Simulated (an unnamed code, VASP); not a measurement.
One calculation of B4Ru, two programs

INCAR

```
SYSTEM = B4Ru
ALGO = Normal
EDIFF = 1E-6
ENCUT = 560
GGA = PE
GGA_COMPAT = .FALSE.
ISIF = 2
ISMEAR = 0
ISPIN = 2
LASPH = .TRUE.
LCHARG = .TRUE.
LELF = .TRUE.
LMAXMIX = 4
LORBIT = 11
LREAL = .FALSE.
LVHAR = .TRUE.
LWAVE = .FALSE.
MAGMOM = 0 0 0 0 1
NBANDS = 26
NELM = 200
PREC = Accurate
SIGMA = 0.1
```

File KPOINTS:

```
k-points
0
G
  6 6 4
  0 0 0
```

The input POSCAR:

```
B4Ru
1.0
    2.6305013182      0.0000000000      0.0000000000
    0.0000000000      2.6305013182      0.0000000000
    0.0000000000      0.0000000000      6.7284174972
B Ru
4 1
Direct
    0.5000000000      0.5000000000      0.1758362811
    0.5000000000      0.5000000000      0.8241637189
    0.5000000000      0.0000000000      0.0000000000
    0.0000000000      0.5000000000      0.0000000000
    0.5000000000      0.5000000000      0.5000000000
```

Input for the unnamed code:

```yaml
crystal:
  lattice:
    - [2.6305013182, 0.0, 0.0]
    - [0.0, 2.6305013182, 0.0]
    - [0.0, 0.0, 6.7284174972]
  atoms:
    - { symbol: B, position: [0.5, 0.5, 0.1758362811] }
    - { symbol: B, position: [0.5, 0.5, 0.8241637189] }
    - { symbol: B, position: [0.5, 0.0, 0.0] }
    - { symbol: B, position: [0.0, 0.5, 0.0] }
    - { symbol: Ru, position: [0.5, 0.5, 0.5], spin: 1.0 }
basis:
  ecutwfc: 420
kpoints:
  mp_grid: { grid: [6, 6, 4] }
hamiltonian:
  xc: pbe
scf:
  occupations: { method: gaussian, width: 0.1 }
  lower_state_search: "off"
output:
  forces: true
  stress: true
  eigenvalues: true
  populations: true
magnetization:
  spin_polarized: true
```

Alike in both runs: task single point; functional PBE; k mesh 6 × 6 × 4; occupations gaussian, width 0.1 eV; collinear spin.

|  | VASP | unnamed code |
| --- | --- | --- |
| version | VASP 6.6.1 | unnamed code |
| potentials or method | VASP PAW PBE potentials, release 64 (B, Ru_sv) | scalar-relativistic, plane waves, PAW |
| plane-wave cutoff (eV) | 560 | 420 |
| valence electrons in the cell | 28 | 28 |

VASP gave:

| Item | Value |
| --- | --- |
| gap on the k mesh at the Fermi level (eV) | none |
| pressure (GPa) | -0.1 |
| traceless stress, the component that is largest in VASP (GPa) | 1.59 |
| rms of the force components (eV/Å) | 0.038 |
| net moment per atom (μB) | 0.04 |
| size of the moment on the site where the two differ most (μB) | 0.18 |

Task: Which values does the unnamed code return?

Result: gap on the k mesh at the Fermi level (eV): none; pressure (GPa): 0.2; traceless stress, the component that is largest in VASP (GPa): 1.03; rms of the force components (eV/Å): 0.037; net moment per atom (μB): 0.10; size of the moment on the site where the two differ most (μB): 0.40.

Site moments also hang on the region over which each program counts them. Atom by atom the forces differ by 0.000 eV/Å (rms over components). A gap of «none» marks a metal or a gap that the smearing closes.

The k mesh is coarse, so the values compare programs but aren't converged.

Cost of the runs:

|  | unnamed code | VASP |
| --- | --- | --- |
| wall time | 19 s | not given |
| run on | 1 thread | 1 core |
| processor | Intel Xeon at 2.5 GHz (Skylake/Cascade Lake) | Intel Xeon 6975P-C (Granite Rapids) |
| launch command | `dft run input.yaml --threads 1 --pin off --max-ram 2560MiB --backend cpu --events-out ev --progress --plain --runs-dir out` | `mpirun -np 1 vasp_std > vasp.out` |

Each run was timed once on a shared host, so it is rough. A time includes anything else that the run computed. The unnamed code was a development build. These times show the scale of the cost.
